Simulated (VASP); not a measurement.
# CdAg (P1) in VASP: single point with LDA

Aim: the single point of CdAg with LDA.

Everything below comes from runs of VASP 6.6.1. Logs are shortened: lines on timing, memory, paths and dates and some standing lists are left out, and cuts for length are marked.

### Step 1. The cell of the first run

The typed cell holds 8 atoms: a = 9.964 Å, b = 9.964 Å, c = 4.982 Å, α = 34.52°, β = 34.52°, γ = 34.52°.

### Step 2. Single point, LDA

Contents of INCAR:

```
SYSTEM = CdAg
ALGO     = Normal         ! electronic algorithm
EDIFF    = 1E-6           ! SCF threshold, eV
ENCUT    = 400            ! plane-wave cutoff, eV
GGA_COMPAT= .False.      
ISIF     = 2              ! what is computed and relaxed
ISMEAR   = -1             ! smearing method
LASPH    = .True.         ! aspherical terms in the spheres
LCHARG   = .False.        ! write CHGCAR
LREAL    = .False.        ! projectors in reciprocal space
LWAVE    = .False.        ! write WAVECAR
NBANDS   = 56             ! bands
NELM     = 120            ! most SCF steps
PREC     = Accurate       ! precision mode
SIGMA    = 0.1            ! smearing width, eV
```

Contents of KPOINTS:

```
k-points
0
Gamma
  2 2 3
  0 0 0
```

Contents of POSCAR:

```
CdAg
1.0
    2.9564410000      1.7069020000      9.3610670000
   -2.9564410000      1.7069020000      9.3610670000
    0.0000000000     -1.7069020000      4.6805340000
Cd Ag
4 4
Direct
    0.2374598995      0.2447494074      0.5372189091
    0.2518285808      0.7498912853      0.4999107406
    0.7408111795      0.2601494650      0.5032279100
    0.7577119176      0.7488516021      0.4861733625
   -0.0043712579      0.0024044566      0.0135361391
    0.0057362682      0.5126833035     -0.0233736888
    0.4987449488     -0.0149835511      0.0269343508
    0.5116587157      0.4825436412      0.0023873611
```

Potentials or basis: VASP PAW LDA potentials, release 64 (Cd, Ag).

Started as:

```bash
cat potpaw_LDA.64/Cd/POTCAR potpaw_LDA.64/Ag/POTCAR > POTCAR
mpirun -np 1 vasp_std > vasp.out
```

OUTCAR:

```text
SYSTEM = CdAg
   EDIFF = 1E-6
   ENCUT = 400
   ISIF = 2
   ISMEAR = -1
   LASPH = .True.
   LREAL = .False.
   NELM = 120
   PREC = Accurate

 ion  position               nearest neighbor table
   1  0.237  0.245  0.537-   5 2.83   2 2.89   7 2.90   3 2.90   6 2.90   6 2.91   8 2.91   4 2.91
                             7 2.96   4 3.01   3 3.02   2 3.03
   2  0.252  0.750  0.500-   7 2.82   6 2.82   5 2.88   1 2.89   3 2.89   8 2.90   4 2.92   5 2.94
                             8 2.98   4 2.99   3 3.02   1 3.03
   3  0.741  0.260  0.503-   8 2.77   8 2.88   5 2.89   2 2.89   1 2.90   5 2.94   4 2.95   4 2.97
                             6 2.97   7 2.98   1 3.02   2 3.02
   4  0.758  0.749  0.486-   6 2.83   7 2.88   5 2.90   7 2.91   1 2.91   6 2.92   2 2.92   3 2.95
                             8 2.96   3 2.97   2 2.99   1 3.01
   5  0.996  0.002  0.014-   1 2.83   8 2.85   6 2.87   2 2.88   3 2.89   4 2.90   3 2.94   2 2.94
                             7 2.95   7 2.97   6 3.04   8 3.06
   6  0.006  0.513  0.977-   2 2.82   4 2.83   5 2.87   1 2.90   7 2.90   1 2.91   4 2.92   8 2.94
                             3 2.97   8 2.98   7 3.02   5 3.04
   7  0.499  0.985  0.027-   2 2.82   4 2.88   1 2.90   6 2.90   4 2.91   8 2.93   5 2.95   1 2.96
                             5 2.97   3 2.98   8 2.99   6 3.02
   8  0.512  0.483  0.002-   3 2.77   5 2.85   3 2.88   2 2.90   1 2.91   7 2.93   6 2.94   4 2.96
                             2 2.98   6 2.98   7 2.99   5 3.06

  LATTYP: Found a base centered monoclinic cell.
 ALAT       =    10.2414120000
 B/A-ratio  =     0.5773502716
 C/A-ratio  =     0.4864621313
 COS(beta)  =    -0.3426099283

  Lattice vectors:

 A1 = (   2.9564410000,   5.1207060000,  -0.0000010000)
 A2 = (  -2.9564410000,   5.1207060000,  -0.0000010000)
 A3 = (   0.0000000000,  -1.7069020000,   4.6805340000)

Analysis of symmetry for initial positions (statically):
=====================================================================
 Subroutine PRICEL returns:
 Original cell was already a primitive cell.

 Routine SETGRP: Setting up the symmetry group for a
 base centered monoclinic supercell.

 Subroutine GETGRP returns: Found  1 space group operations
 (whereof  1 operations were pure point group operations)
 out of a pool of  4 trial point group operations.

The static configuration has the point symmetry C_1 .

Analysis of symmetry for dynamics (positions and initial velocities):
=====================================================================
 Subroutine PRICEL returns:
 Original cell was already a primitive cell.

 Routine SETGRP: Setting up the symmetry group for a
 base centered monoclinic supercell.

 Subroutine GETGRP returns: Found  1 space group operations
 (whereof  1 operations were pure point group operations)
 out of a pool of  4 trial point group operations.

The dynamic configuration has the point symmetry C_1 .

 Subroutine INISYM returns: Found  1 space group operations
 (whereof  1 operations are pure point group operations),
 and found     1 'primitive' translations

----------------------------------------------------------------------------------------

                                     Primitive cell

  volume of cell :     141.7178

  direct lattice vectors                    reciprocal lattice vectors
     2.956441000  1.706902000  9.361067000     0.169122266  0.097642793  0.035608475
    -2.956441000  1.706902000  9.361067000    -0.169122266  0.097642793  0.035608475
     0.000000000 -1.706902000  4.680534000     0.000000000 -0.390571130  0.071216950

  length of vectors
     9.964117282  9.964117282  4.982059109     0.198505464  0.198505464  0.397010909

  position of ions in fractional coordinates (direct lattice)
     0.237459900  0.244749407  0.537218909
     0.251828581  0.749891285  0.499910741
     0.740811179  0.260149465  0.503227910
     0.757711918  0.748851602  0.486173362
     0.995628742  0.002404457  0.013536139
     0.005736268  0.512683303  0.976626311
     0.498744949  0.985016449  0.026934351
     0.511658716  0.482543641  0.002387361

  ion indices of the primitive-cell ions
   primitive index   ion index
                 1           1
                 2           2
                 3           3
                 4           4
                 5           5
                 6           6
                 7           7
                 8           8

----------------------------------------------------------------------------------------

 KPOINTS: k-points

Automatic generation of k-mesh.
 Grid dimensions read from file:
 generate k-points for:    2    2    3

 Generating k-lattice:

  Cartesian coordinates                     Fractional coordinates (reciprocal lattice)
     0.084561133  0.048821396  0.017804238     0.500000000  0.000000000  0.000000000
    -0.084561133  0.048821396  0.017804238     0.000000000  0.500000000  0.000000000
     0.000000000 -0.130190377  0.023738983    -0.000000000 -0.000000000  0.333333333

  Length of vectors
     0.099252732  0.099252732  0.132336970

  Shift w.r.t. Gamma in fractional coordinates (k-lattice)
     0.000000000  0.000000000  0.000000000

 Subroutine IBZKPT returns following result:
 ===========================================

 Found      8 irreducible k-points:

 Following reciprocal coordinates:
            Coordinates               Weight
  0.000000  0.000000  0.000000      1.000000
  0.500000 -0.000000  0.000000      1.000000
 -0.000000  0.500000  0.000000      1.000000
  0.500000  0.500000  0.000000      1.000000
  0.000000  0.000000  0.333333      2.000000
  0.500000 -0.000000  0.333333      2.000000
  0.000000  0.500000 -0.333333      2.000000
  0.500000  0.500000  0.333333      2.000000
   k-points           NKPTS =      8   k-points in BZ     NKDIM =      8   number of bands    NBANDS=     56
   number of dos      NEDOS =    301   number of ions     NIONS =      8
   total plane-waves  NPLWV = 156800
   dimension x,y,z NGX =    70 NGY =   70 NGZ =   32
   dimension x,y,z NGXF=   140 NGYF=  140 NGZF=   64
   ions per type =               4   4
   NGX,Y,Z   is equivalent  to a cutoff of  11.68, 11.68, 10.68 a.u.
   NGXF,Y,Z  is equivalent  to a cutoff of  23.36, 23.36, 21.36 a.u.
 SYSTEM =  CdAg
   PREC   = accura    normal or accurate (medium, high low for compatibility)
   ISTART =      0    job   : 0-new  1-cont  2-samecut
   ICHARG =      2    charge: 1-file 2-atom 10-const
   ISPIN  =      1    spin polarized calculation?
   LNONCOLLINEAR =      F non collinear calculations
   LSORBIT =      F    spin-orbit coupling
   LASPH  =      T    aspherical Exc in radial PAW
   ENCUT  =  400.0 eV  29.40 Ry    5.42 a.u.  16.25 16.25  8.12*2*pi/ulx,y,z
   NELM   =    120;   NELMIN=  2; NELMDL= -5     # of ELM steps
   EDIFF  = 0.1E-05   stopping-criterion for ELM
   LREAL  =      F    real-space projection
   EDIFFG = 0.1E-04   stopping-criterion for IOM
   NSW    =      0    number of steps for IOM
   IBRION =     -1    ionic relax: 0-MD 1-quasi-New 2-CG
   NFREE  =      0    steps in history (QN), initial steepest desc. (CG)
   ISIF   =      2    stress and relaxation
   ISYM   =      2    0-nonsym 1-usesym 2-fastsym
   POTIM  = 0.5000    time-step for ionic-motion
   TEBEG  =    0.0;   TEEND  =   0.0 temperature during run
   PSTRESS=    0.0 pullay stress
   NELECT =      92.0000    total number of electrons
   NUPDOWN=      -1.0000    fix difference up-down
   EMIN   =  10.00;   EMAX   =-10.00  energy-range for DOS
   EFERMI =   0.00;   METHOD = LEGACY
   ISMEAR =    -1;   SIGMA  =   0.10  broadening in eV -4-tet -1-fermi 0-gaus
   EFERMI_NEDOS =   21; number of points for ismear=-14 and -15
   IALGO  =     38    algorithm
   IMIX   =      4    mixing-type and parameters
     AMIX     =   0.40;   BMIX     =  1.00
     AMIX_MAG =   1.60;   BMIX_MAG =  1.00
  volume/ion in A,a.u.               =      17.71       119.54
  Fermi-wavevector in a.u.,A,eV,Ry     =   1.417520  2.678725 27.339056  2.009364
  Thomas-Fermi vector in A             =   2.538742
   LORBIT       =      0    0 simple, 1 ext, 2 COOP (PROOUT), +10 PAW based schemes
   GGA     = CA    functional components
   LHFCALC =     F    Hartree Fock is set to
   AEXX    =    0.0000 exact exchange contribution
   IVDW    =     0    specifies the selected vdW correction
   LEPSILON=     F    determine dielectric tensor
   LRPA    =     F    only Hartree local field effects (RPA)
 non-spin polarized calculation
  energy-cutoff  :      400.00
  volume of cell :      141.72
 maximum number of plane-waves:      2581
 NGX is ok and might be reduce to    70
   NGX = 33   NGY = 33   NGZ = 17

 number of electron      91.9999998 magnetization

 Free energy of the ion-electron system (eV)
  ---------------------------------------------------
  ext. energy  EPLUGINS =         0.00000000
  ---------------------------------------------------
  free energy    TOTEN  =       -21.60080132 eV

  energy without entropy =      -21.49735110  energy(sigma->0) =      -21.54907621

 E-fermi :   5.6193     XC(G=0): -12.4206

 val. band max:        5.6066800754   @ k =   0.5000  -0.0000   0.3333
 cond. band min:       6.1714188860   @ k =   0.0000   0.0000   0.0000
 fundamental gap:      0.5647388106
 Fermi energy:         5.6192814883

 k-point     1 :       0.0000    0.0000    0.0000
  band No.  band energies     occupation
      1      -4.0196      2.00000
      2      -3.9422      2.00000
      3      -3.9341      2.00000
      4      -3.8309      2.00000
      5      -3.6878      2.00000
      6      -3.4728      2.00000
[... 48 lines left out ...]
     55      10.5862      0.00000
     56      14.4401      0.00000

 k-point     2 :       0.5000   -0.0000    0.0000
  band No.  band energies     occupation
      1      -3.6749      2.00000
      2      -3.6367      2.00000
      3      -3.4954      2.00000
      4      -3.4445      2.00000
      5      -3.3726      2.00000
      6      -3.3535      2.00000
[... 48 lines left out ...]
     55      12.6996      0.00000
     56      12.8398      0.00000
[... 293 lines left out ...]
     55      12.6625      0.00000
     56      12.7811      0.00000

 k-point     8 :       0.5000    0.5000    0.3333
  band No.  band energies     occupation
      1      -3.9308      2.00000
      2      -3.9019      2.00000
      3      -3.8833      2.00000
      4      -3.7154      2.00000
      5      -3.5819      2.00000
      6      -3.5736      2.00000
[... 48 lines left out ...]
     55      13.9214      0.00000
     56      13.9970      0.00000

------------------------ aborting loop because EDIFF is reached ----------------------------------------

  FORCE on cell =-STRESS in cart. coord.  units (eV):
  Direction    XX          YY          ZZ          XY          YZ          ZX
  --------------------------------------------------------------------------------------
  -------------------------------------------------------------------------------------
  Total        1.1860256     -0.1728395     -4.7926458     -0.0253676      2.2975979     -0.0742741
  in kB       13.4085003     -1.9540201    -54.1828050     -0.2867906     25.9752767     -0.8396985
  external PRESSURE =     -14.2427749 kB  Pullay stress =       0.0000000 kB

 VOLUME and BASIS-vectors are now :
 -----------------------------------------------------------------------------
  energy-cutoff  :      400.00
  volume of cell :      141.72
      direct lattice vectors                 reciprocal lattice vectors
     2.956441000  1.706902000  9.361067000     0.169122266  0.097642793  0.035608475
    -2.956441000  1.706902000  9.361067000    -0.169122266  0.097642793  0.035608475
     0.000000000 -1.706902000  4.680534000     0.000000000 -0.390571130  0.071216950

 POSITION                                       TOTAL-FORCE (eV/Angst)
 -----------------------------------------------------------------------------------
     -0.02155     -0.09390      7.02846         0.159535      0.347058      0.027479
     -1.47249      0.85654     11.71702         0.038082     -0.057498     -0.003776
      1.42105      0.84958     11.72544         0.199161     -0.134787     -0.116047
      0.02620      1.74171     16.37859        -0.212653     -0.101562      0.080964
      2.93641      1.68044      9.40601         0.080663      0.070310     -0.169871
     -1.49876     -0.78211      9.42409         0.195910     -0.202949     -0.207039
     -1.43763      2.48666     14.01566        -0.162204      0.159195      0.170359
      0.08608      1.69293      9.31797        -0.298494     -0.079768      0.217932
 -----------------------------------------------------------------------------------
    total drift:                               -0.000016      0.000193      0.000712

  FREE ENERGIE OF THE ION-ELECTRON SYSTEM (eV)
  ---------------------------------------------------
  free  energy   TOTEN  =       -21.6008013195 eV

  energy  without entropy=      -21.4973510998  energy(sigma->0) =      -21.54907621
```

It took 91 s on 1 thread of AMD EPYC 7R43 (Zen 3), shared host; peak memory 0.27 GiB.

Results:

```yaml
Free_energy: -21.6008 eV
Pressure: -1.4 GPa
Largest_force: 0.383 eV/Å
Band_gap_on_the_k_mesh: zero (bands 46 and 47 overlap by 1.50 eV)
```

Forces on the atoms (eV/Å):
```
Cd   0.160  0.347  0.027
Cd   0.038 -0.057 -0.004
Cd   0.199 -0.135 -0.116
Cd  -0.213 -0.102  0.081
Ag   0.081  0.070 -0.170
Ag   0.196 -0.203 -0.207
Ag  -0.162  0.159  0.170
Ag  -0.298 -0.080  0.218
```

Stress tensor (GPa, compression positive):
```
 1.34 -0.03 -0.08
-0.03 -0.20  2.60
-0.08  2.60 -5.42
```

Caveat: the k points lie up to 0.62 Å⁻¹ apart, too coarse for converged energies and pressures of a metal.
